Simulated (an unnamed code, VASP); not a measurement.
GaN in VASP and in the unnamed code

INCAR

```
ALGO = Normal ; EDIFF = 1E-6
EDIFFG = -0.04 ; ENCUT = 600
GGA = PE ; IBRION = 2
ISIF = 3 ; ISMEAR = 0
LASPH = T ; LCHARG = F
LREAL = F ; LWAVE = F
NELM = 100 ; NSW = 90
PREC = Accurate ; SIGMA = 0.1
```

File KPOINTS:

```
k-points
0
Gamma
  6 6 2
```

POSCAR

```
GaN
1.0
    3.0110769700      0.0000000000      0.0000000000
   -1.5055384900      2.6076691500      0.0000000000
    0.0000000000      0.0000000000     14.7511913500
Ga N
6 6
Direct
    0.0000000000      0.0000000000      0.1875000000
    0.0000000000      0.0000000000      0.6875000000
    0.3333333300      0.6666666700      0.5208299800
    0.6666666700      0.3333333300      0.0208299800
    0.3333333300      0.6666666700      0.8541700200
    0.6666666700      0.3333333300      0.3541700200
    0.0000000000      0.0000000000      0.3125000000
    0.0000000000      0.0000000000      0.8125000000
    0.3333333300      0.6666666700      0.9791700200
    0.6666666700      0.3333333300      0.4791700200
    0.3333333300      0.6666666700      0.6458299800
    0.6666666700      0.3333333300      0.1458299800
```

Input for the unnamed code:

```yaml
crystal:
  lattice:
    - [3.01107697, 0.0, 0.0]
    - [-1.50553849, 2.60766915, 0.0]
    - [0.0, 0.0, 14.75119135]
  atoms:
    - { symbol: Ga, position: [0.0, 0.0, 0.1875] }
    - { symbol: Ga, position: [0.0, 0.0, 0.6875] }
    - { symbol: Ga, position: [0.33333333, 0.66666667, 0.52082998] }
    - { symbol: Ga, position: [0.66666667, 0.33333333, 0.02082998] }
    - { symbol: Ga, position: [0.33333333, 0.66666667, 0.85417002] }
    - { symbol: Ga, position: [0.66666667, 0.33333333, 0.35417002] }
    - { symbol: "N", position: [0.0, 0.0, 0.3125] }
    - { symbol: "N", position: [0.0, 0.0, 0.8125] }
    - { symbol: "N", position: [0.33333333, 0.66666667, 0.97917002] }
    - { symbol: "N", position: [0.66666667, 0.33333333, 0.47917002] }
    - { symbol: "N", position: [0.33333333, 0.66666667, 0.64582998] }
    - { symbol: "N", position: [0.66666667, 0.33333333, 0.14582998] }
basis:
  ecutwfc: 420
kpoints:
  mp_grid: { grid: [6, 6, 2] }
hamiltonian:
  xc: pbe
scf:
  occupations: { method: gaussian, width: 0.1 }
  lower_state_search: "off"
output:
  forces: true
  stress: true
  eigenvalues: true
relax:
  adjacent_minimum: "off"
  f_tol: 0.04
  max_steps: 70
  cell: { stress_tol: 0.4 }
```

Alike in both runs: task relaxation of cell and atoms; functional PBE; k mesh 6 × 6 × 2; occupations gaussian, width 0.1 eV; no spin polarisation.

```csv
,VASP,unnamed code
version,VASP 6.6.1,unnamed code
potentials or method,"VASP PAW PBE potentials, release 64 (Ga_d, N), cutoff 600 eV","scalar-relativistic, plane waves, PAW"
valence electrons in the cell,108,108
```

```tsv
	VASP	unnamed code	unnamed code less VASP
gap on the k mesh at the Fermi level, each at its own relaxed structure (eV)	1.58	1.60	+0.019
relaxed volume (Å³/atom)	11.79	11.75	-0.036
relaxed length of the cell vector where the two differ most in proportion (Å)	15.769	15.741	-0.0274
```

Noted on VASP's run: the volume moved by over 15 %.

Time and hardware:

- unnamed code: 106 s of wall time on 1 thread of an Arm Neoverse V1, started by `dft run input.yaml --threads 1 --pin off --max-ram 2560MiB --backend cpu --events-out ev --progress --plain --runs-dir out`.

Each run was timed once on a host shared with other jobs, which can slow it. The unnamed code's time covers its whole relaxation, of 8 steps. The unnamed code was a development build. These times show the scale of the cost.
